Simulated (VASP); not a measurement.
Wanted: the native input for a VASP 6.6.1 run.

- Task: electric field gradients
- Functional: PBE
- Potentials or basis: VASP PAW PBE potentials, release 64 (Ag, Cl)
- Cutoff: 400 eV
- k mesh: 8 × 8 × 8
- Occupations: fermi-dirac, width 0.02 eV
- Spin: no spin polarisation
- Dipole correction: no
- Further INCAR settings: ALGO = Normal; EDIFF = 1e-08; NBANDS = 16

The structure of AgCl lies in POSCAR:

```
AgCl
1.0
    0.0000000000      2.8563445000      2.7731500000
    2.8563445000      0.0000000000      2.7731500000
    2.8563445000      2.8563445000      0.0000000000
Ag Cl
1 1
Direct
    0.5000000000      0.5000000000      0.5000000000
    0.0000000000      0.0000000000      0.0000000000
```

This cell differs from its parent crystal: equal xx and yy strain of +3 %.

The input as run:

INCAR

```
SYSTEM = AgCl
PREC = Accurate
ENCUT = 400
EDIFF = 1E-8
ISMEAR = -1
SIGMA = 0.02
LREAL = .FALSE.
LASPH = .TRUE.
NELM = 120
ALGO = Normal
ISIF = 2
LWAVE = .FALSE.
LCHARG = .FALSE.
GGA = PE
LEFG = .TRUE.
NBANDS = 16
GGA_COMPAT = .FALSE.
```

KPOINTS

```
regular mesh
0
G
  8 8 8
  0 0 0
```

Potentials or basis: VASP PAW PBE potentials, release 64 (Ag, Cl).

Run with:

```console
$ cat potpaw_PBE.64/Ag/POTCAR potpaw_PBE.64/Cl/POTCAR > POTCAR
$ mpirun -np 1 vasp_std > vasp.out
```

Results of the run:

```json
{"Pressure": "-1.2 GPa", "Band gap on the k mesh": "0.85 eV (least direct gap 2.99 eV)", "Largest electric field gradient by atom": "Ag -15.2; Cl +15.1 V/Å²"}
```

Caveat: the cell differs from its parent crystal (equal xx and yy strain of +3 %); without QUAD_EFG the Cq values of the log hold for a quadrupole moment of 1 mb, not for the nuclei.

It took 29 s on 1 thread of Intel(R) Xeon(R) Platinum 8259CL CPU @ 2.50GHz (Skylake/Cascade Lake) (shared host), peak memory 0.17 GiB.
